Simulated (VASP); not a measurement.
Here is a VASP 6.6.1 calculation.

INCAR

```
SYSTEM = CO2
PREC = Accurate
ENCUT = 1340
EDIFF = 1E-6
ISMEAR = -1
SIGMA = 0.05
LREAL = .FALSE.
LASPH = .TRUE.
NELM = 120
ALGO = Normal
ISIF = 2
LWAVE = .FALSE.
LCHARG = .TRUE.
GGA = PS
LELF = .TRUE.
LVHAR = .TRUE.
NBANDS = 25
GGA_COMPAT = .FALSE.
```

KPOINTS

```
regular mesh
0
G
  8 8 8
  0 0 0
```

Contents of POSCAR:

```
CO2
1.0
   -1.9747270000      1.9747270000      2.9537768400
    1.9747270000     -1.9747270000      2.9537768400
    1.9747270000      1.9747270000     -2.9537768400
O C
4 2
Direct
    0.8750000000      0.9597980000      0.5847980000
    0.3750000000      0.2902020000      0.4152020000
    0.0402020000      0.6250000000      0.9152020000
    0.7097980000      0.1250000000      0.0847980000
    0.0000000000      0.0000000000      0.0000000000
    0.7500000000      0.2500000000      0.5000000000
```

Potentials or basis: VASP PAW PBE potentials, release 64 (O_h, C_h).

Launch:

```sh
$ cat potpaw_PBE.64/O_h/POTCAR potpaw_PBE.64/C_h/POTCAR > POTCAR
$ mpirun -np 1 vasp_std > vasp.out
```

**Question.** Estimate the largest force.

**Answer.** 0.013 eV/Å.

**Question.** Estimate the band gap on the k mesh.

**Answer.** 7.60 eV (least direct gap 8.02 eV).

**Question.** Predict the pressure.

**Answer.** -1.6 GPa.

Forces in eV/Å, atoms in the order of the input:
```
O    0.013  0.000  0.000
O   -0.013  0.000  0.000
O    0.000 -0.013  0.000
O    0.000  0.013  0.000
C    0.000  0.000  0.000
C    0.000  0.000  0.000
```

Caveat: the PAW data sets were made with another functional, which shifts forces and pressure a little. A k mesh can miss the band edges.

Cost: the PBEsol single point behind this (6 atoms in its input) took 6.2 min on one MPI rank of AMD EPYC 7R43 (Zen 3). The host was shared with other jobs.
